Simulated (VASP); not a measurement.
A run of VASP 6.6.1:

Contents of INCAR:

```
SYSTEM = AlN
ALGO     = Normal         ! electronic algorithm
EDIFF    = 1E-6           ! SCF threshold, eV
ENCUT    = 600            ! plane-wave cutoff, eV
GGA      = CA             ! functional
GGA_COMPAT= .FALSE.      
ISIF     = 2              ! what is computed and relaxed
ISMEAR   = 0              ! smearing method
LASPH    = .TRUE.         ! aspherical terms in the spheres
LCHARG   = .FALSE.        ! write CHGCAR
LREAL    = .FALSE.        ! projectors in reciprocal space
LWAVE    = .FALSE.        ! write WAVECAR
NBANDS   = 11             ! bands
NELM     = 120            ! most SCF steps
PREC     = Accurate       ! precision mode
SIGMA    = 0.01           ! smearing width, eV
```

Contents of KPOINTS:

```
k-points
0
G
  8 8 8
  0 0 0
```

Contents of POSCAR:

```
AlN
1.0
   -0.0108557155      2.1657152362      2.1657152362
    2.1657152362     -0.0108557155      2.1657152362
    2.1657152362      2.1657152362     -0.0108557155
Al N
1 1
Direct
   -0.0003620610     -0.0003620610     -0.0003620610
    0.2503620610      0.2503620610      0.2503620610
```

Potentials or basis: VASP PAW LDA potentials, release 64 (Al, N).

Run with:

```console
$ cat potpaw_LDA.64/Al/POTCAR potpaw_LDA.64/N/POTCAR > POTCAR
$ mpirun -np 1 vasp_std > vasp.out
```

Hardware: 1 thread of Intel Xeon 8481C (shared host).

**Question.** Estimate the wall time of this run.

**Answer.** It took 8.4 s on 1 thread of Intel Xeon 8481C, on a shared host, peak memory 0.13 GiB. Counts: scf iterations 12, k points 65.
